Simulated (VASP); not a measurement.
## Te2Mo: single point with PBE+D3(BJ)

**Measured values to compare with.**

From “Broadband infrared study of pressure-tunable Fano resonance and metallization transition in 2H-MoTe2”, 2022, pmc:9569381, for a bulk crystal of Te2Mo at 300 K: band gap 0.88 ± 0.05 eV (indirect).

The system is Te2Mo.

```
Te Mo
1.0
     3.49643    0.00000    0.00000
    -1.74822    3.02800    0.00000
     0.00000    0.00000   13.70113
Te Mo
4 2
Direct
  0.33333 0.66667 0.61734
  0.66667 0.33333 0.11734
  0.33333 0.66667 0.88266
  0.66667 0.33333 0.38266
  0.33333 0.66667 0.25000
  0.66667 0.33333 0.75000
```

```
Program                : VASP 6.6.1
Task                   : single point
Functional             : PBE
Dispersion             : D3(BJ)
Potentials or basis    : VASP PAW PBE potentials, release 64 (Te, Mo_sv)
Cutoff                 : 500 eV
k mesh                 : 10 × 10 × 2
Occupations            : gaussian, width 0.05 eV
Spin                   : collinear spin
Starting moments       : [0.0, 0.0, 0.0, 0.0, 2.0, -2.0] μB
Dipole correction      : no
Further INCAR settings : ALGO = Normal; EDIFF = 1e-06; NBANDS = 39
```

```
Pressure                                              : 0.0 GPa
Largest force                                         : 0.010 eV/Å
Band gap on the k mesh                                : 0.59 eV (least direct gap 1.16 eV)
Net moment                                            : 0.00 μB per cell
Valence electrons inside the program's atomic spheres : Te 3.43; Mo 12.40
Dispersion energy per atom                            : -0.554 eV
```

Forces on the atoms (eV/Å):
```
Te   0.000  0.000 -0.010
Te   0.000  0.000 -0.010
Te   0.000  0.000  0.010
Te   0.000  0.000  0.010
Mo   0.000  0.000  0.000
Mo   0.000  0.000  0.000
```

Levels at points of the mesh, in eV from the valence-band top:
Spin up:
| k point | band 22 | band 23 | band 24 | band 25 | band 26 | band 27 | band 28 | band 29 | band 30 | band 31 |
| --- | --- | --- | --- | --- | --- | --- | --- | --- | --- | --- |
| (0.00, 0.00, 0.00) | -1.06 | -1.01 | -1.01 | -0.18 | 0.00 | 2.87 | 2.87 | 3.05 | 3.05 | 3.07 |
| (0.50, 0.00, 0.00) | -1.90 | -1.10 | -1.03 | -0.66 | -0.26 | 1.26 | 1.34 | 1.41 | 1.82 | 2.53 |
| (0.00, 0.00, 0.50) | -1.04 | -1.04 | -1.04 | -0.05 | -0.05 | 2.91 | 2.91 | 2.91 | 2.91 | 3.29 |
| (0.50, 0.00, 0.50) | -2.05 | -1.04 | -1.04 | -0.46 | -0.46 | 1.29 | 1.29 | 1.63 | 1.63 | 3.01 |
Spin down:
```
           k point  band 24  band 25  band 26  band 27  band 28  band 29
(0.00, 0.00, 0.00)    -1.01    -0.18     0.00     2.87     2.87     3.05
(0.50, 0.00, 0.00)    -1.03    -0.66    -0.26     1.26     1.34     1.41
(0.00, 0.00, 0.50)    -1.04    -0.05    -0.05     2.91     2.91     2.91
(0.50, 0.00, 0.50)    -1.04    -0.46    -0.46     1.29     1.29     1.63
```

Wall time 5.4 min on 1 thread of Intel Xeon 8259CL, with other jobs on the host, peak memory 0.46 GiB.

A measured gap of Te2Mo is 0.88 eV (indirect; 300 K; quoted in “Broadband infrared study of pressure-tunable Fano resonance and metallization transition in 2H-MoTe2”, 2022, pmc:9569381); the calculated 0.59 eV misses it by -0.29 eV. Spin-orbit coupling on Mo, Te is left out. The value is that of PBE+D3(BJ) on a finite k mesh, which can miss the band edges, without temperature or zero-point motion. Semilocal functionals fall short of measured gaps as a rule.

Caveat: spin-orbit coupling is left out, which moves the levels of the heavy elements.
